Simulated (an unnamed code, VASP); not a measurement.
## One calculation of Ti, two programs

```
Ti
1.0
     0.00000   -2.03000   -2.03000
    -2.03000    0.00000   -2.03000
     2.03000    2.03000   -4.06000
Ti
2
Cartesian
  -0.0817 -0.0817 -4.2233
  0.0817 0.0817 0.1633
```

Change from the starting cell: mode 4 (92.3 1/cm) frozen in, largest displacement -0.200 Å.

Alike in both runs: task single point; functional PBEsol; k mesh 18 × 18 × 20; occupations gaussian, width 0.15 eV; no spin polarisation.

|  | VASP | unnamed code |
| --- | --- | --- |
| version | VASP 6.6.1 | unnamed code |
| potentials or method | VASP PAW PBE potentials, release 64 (Ti_sv) | scalar-relativistic, plane waves, PAW |
| plane-wave cutoff (eV) | 520 | 420 |
| valence electrons in the cell | 24 | 24 |

```csv
,VASP,unnamed code,unnamed code less VASP
gap on the k mesh at the Fermi level (eV),none,none,-
pressure (GPa),-1.3,-0.7,+0.61
"traceless stress, the component that is largest in VASP (GPa)",0.98,0.99,+0.012
rms of the force components (eV/Å),0.181,0.180,-0.0002
```

VASP's potentials were made for PBE, not for PBEsol. Atom by atom the forces differ by 0.001 eV/Å (rms over components). A gap of «none» marks a metal or a gap that the smearing closes.

How long it took:

|  | VASP | unnamed code |
| --- | --- | --- |
| wall time | not given | 12 s |
| run on | 1 core | 2 threads |
| processor | Intel Xeon 6975P-C (Granite Rapids) | AMD EPYC 9R45 (Zen 5) |
| launch command | `mpirun -np 1 vasp_std > vasp.out` | `dft run input.yaml --threads 2 --pin off --max-ram 5120MiB --backend cpu --events-out ev --progress --plain --runs-dir out` |

Each time is that of a single run on a shared host, so it is rough. A time includes anything else that the run computed. The unnamed code was a development build.
